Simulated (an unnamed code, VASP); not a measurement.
TiSn3O8: VASP beside the unnamed code

Contents of INCAR:

```
SYSTEM = TiSn3O8
ALGO = Normal
EDIFF = 1E-6
ENCUT = 520
GGA = PE
ISIF = 2
ISMEAR = 0
LASPH = .True.
LCHARG = .False.
LREAL = .False.
LWAVE = .False.
NBANDS = 63
NELM = 60
PREC = Accurate
SIGMA = 0.1
```

File KPOINTS:

```
k-points
0
Gamma
  4 4 2
  0 0 0
```

File POSCAR:

```
TiSn3O8
1.0
    3.3756221682     -3.3811154644      0.0000000000
    3.3756221682      3.3811154644      0.0000000000
    0.0000000000      0.0000000000      6.3608320329
Ti Sn O
1 3 8
Direct
    1.0000000000      1.0000000000      0.0000000000
    0.0000000000      1.0000000000      0.5000000000
    0.5000000000      0.5000000000      0.2453262566
    0.5000000000      0.5000000000      0.7546737434
    0.7030294153      0.7030294153      0.0000000000
    0.6937742259      0.6937742259      0.5000000000
    0.8103870354      0.1896129646      0.2383581580
    0.8103870354      0.1896129646      0.7616418420
    0.2969705847      0.2969705847      0.0000000000
    0.3062257741      0.3062257741      0.5000000000
    0.1896129646      0.8103870354      0.2383581580
    0.1896129646      0.8103870354      0.7616418420
```

Input for the unnamed code:

```yaml
crystal:
  lattice:
    - [3.3756221682, -3.3811154644, 0.0]
    - [3.3756221682, 3.3811154644, 0.0]
    - [0.0, 0.0, 6.3608320329]
  atoms:
    - { symbol: Ti, position: [1.0, 1.0, 0.0] }
    - { symbol: Sn, position: [0.0, 1.0, 0.5] }
    - { symbol: Sn, position: [0.5, 0.5, 0.2453262566] }
    - { symbol: Sn, position: [0.5, 0.5, 0.7546737434] }
    - { symbol: O, position: [0.7030294153, 0.7030294153, 0.0] }
    - { symbol: O, position: [0.6937742259, 0.6937742259, 0.5] }
    - { symbol: O, position: [0.8103870354, 0.1896129646, 0.238358158] }
    - { symbol: O, position: [0.8103870354, 0.1896129646, 0.761641842] }
    - { symbol: O, position: [0.2969705847, 0.2969705847, 0.0] }
    - { symbol: O, position: [0.3062257741, 0.3062257741, 0.5] }
    - { symbol: O, position: [0.1896129646, 0.8103870354, 0.238358158] }
    - { symbol: O, position: [0.1896129646, 0.8103870354, 0.761641842] }
basis:
  ecutwfc: 420
kpoints:
  mp_grid: { grid: [4, 4, 2] }
hamiltonian:
  xc: pbe
scf:
  occupations: { method: gaussian, width: 0.1 }
  lower_state_search: "off"
output:
  forces: true
  stress: true
  eigenvalues: true
```

Alike in both runs: task single point; functional PBE; k mesh 4 × 4 × 2; occupations gaussian, width 0.1 eV; no spin polarisation.

|  | VASP | unnamed code |
| --- | --- | --- |
| version | VASP 6.6.1 | unnamed code |
| potentials or method | VASP PAW PBE potentials, release 64 (Ti_sv, Sn_d, O) | scalar-relativistic, plane waves, PAW |
| plane-wave cutoff (eV) | 520 | 420 |
| valence electrons in the cell | 102 | 102 |

|  | VASP | unnamed code | unnamed code less VASP |
| --- | --- | --- | --- |
| gap on the k mesh at the Fermi level (eV) | 1.73 | 1.76 | +0.022 |
| least direct gap on the mesh (eV) | 1.84 | 1.86 | +0.014 |
| pressure (GPa) | 0.6 | 0.0 | -0.62 |
| traceless stress, the component that is largest in VASP (GPa) | 0.31 | 0.11 | -0.196 |
| rms of the force components (eV/Å) | 0.012 | 0.004 | -0.0079 |

Atom by atom the forces differ by 0.009 eV/Å (rms over components). The functional is the same, so the differences come from potentials, cutoffs and numerics.

The k mesh is coarse, so the values compare programs but aren't converged.

Time and hardware:

|  | VASP | unnamed code |
| --- | --- | --- |
| wall time | not given | 2.4 s |
| run on | 1 core | 4 threads |
| processor | Intel Xeon 6975P-C (Granite Rapids) | Arm Neoverse V1 |
| launch command | `mpirun -np 1 vasp_std > vasp.out` | `dft run input.yaml --threads 4 --pin off --max-ram 8192MiB --backend cpu --events-out ev --progress --plain --runs-dir out` |

Each run was timed once on a shared host, so it is rough. A run may also have computed things that aren't shown. The unnamed code was a development build. These times show the scale of the cost.
